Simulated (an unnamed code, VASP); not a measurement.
One calculation of Zr2Ge2W, two programs

```
Zr Ge W
1.0
     2.43391    1.40522    5.17927
    -2.43391    1.40522    5.17927
     0.00000   -2.81044    5.17927
Zr Ge W
2 2 1
Direct
  0.32596 0.32596 0.32596
  0.67404 0.67404 0.67404
  0.16320 0.16320 0.16320
  0.83680 0.83680 0.83680
  0.00000 0.00000 0.00000
```

Alike in both runs: task single point; functional PBE; k mesh 6 × 6 × 6; occupations gaussian, width 0.1 eV; no spin polarisation.

|  | VASP | unnamed code |
| --- | --- | --- |
| version | VASP 6.6.1 | unnamed code |
| potentials or method | VASP PAW PBE potentials, release 64 (Zr_sv, Ge_d, W_sv) | scalar-relativistic, plane waves, PAW |
| plane-wave cutoff (eV) | 620 | 420 |
| valence electrons in the cell | 66 | 66 |

```tsv
	VASP	unnamed code	unnamed code less VASP
gap on the k mesh at the Fermi level (eV)	none	none	-
pressure (GPa)	9.9	9.8	-0.13
traceless stress, the component that is largest in VASP (GPa)	-0.63	-0.60	+0.036
rms of the force components (eV/Å)	0.795	0.794	-0.0001
```

Atom by atom the forces differ by 0.001 eV/Å (rms over components). A gap of «none» marks a metal or a gap that the smearing closes.

Neither program's run includes spin-orbit coupling.

How long it took:

|  | VASP | unnamed code |
| --- | --- | --- |
| wall time | not given | 18 s |
| run on | 4 cores (one MPI rank each) | 1 thread |
| processor | Intel Xeon 6975P-C (Granite Rapids) | Intel Xeon at 2.5 GHz (Skylake/Cascade Lake) |
| launch command | `mpirun -np 4 vasp_std > vasp.out` | `dft run input.yaml --threads 1 --pin off --max-ram 2560MiB --backend cpu --events-out ev --progress --plain --runs-dir out` |

Each time is that of a single run on a host shared with other jobs, which can slow it. A time includes anything else that the run computed. The unnamed code was a development build.
